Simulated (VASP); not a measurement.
Runs of VASP 6.6.1 on Sc. The structure is tetragonal, space group I4/mmm (No. 139). Conventional cell: a = 3.834 Å, b = 3.834 Å, c = 3.435 Å, α = 90.00°, β = 90.00°, γ = 90.00°. Within 4.2 Å of Sc (site symmetry 4/mmm) lie 14 Sc at 3.21 to 3.83 Å. 

```csv
level,potentials or basis,gap on the mesh (eV),pressure (GPa)
r2SCAN,"VASP PAW PBE potentials, release 64 (Sc_sv)",none,-0.1
PBEsol,"VASP PAW PBE potentials, release 64 (Sc_sv)",none,(a)
LDA,"VASP PAW LDA potentials, release 64 (Sc_sv)",none,-5.4
PBE,"VASP PAW PBE potentials, release 64 (Sc_sv)",none,-0.8
```

Alike in all rows: task single point; no spin polarisation; cell as given; k mesh 16 × 16 × 16; cutoff (eV) 520; smearing gaussian 0.1 eV.

**Question.** Estimate the missing entries.

**Answer.** (a) -2.9.

Caveats: the PAW data sets were made with another functional, which shifts forces and pressure a little (at least some runs); the cell stands under tension (at least some runs).

A gap of «none» marks levels without a gap at the run's occupations.

Wall times: PBEsol single point, 34 s; LDA single point, 34 s; PBE single point, 39 s; r2SCAN single point, 2.4 min. They ran on one MPI rank of Intel Xeon Platinum 8259CL (Skylake/Cascade Lake). Launch command: `mpirun -np 1 vasp_std > vasp.out`. Each time covers all that its run computed. The hosts were shared with other jobs.
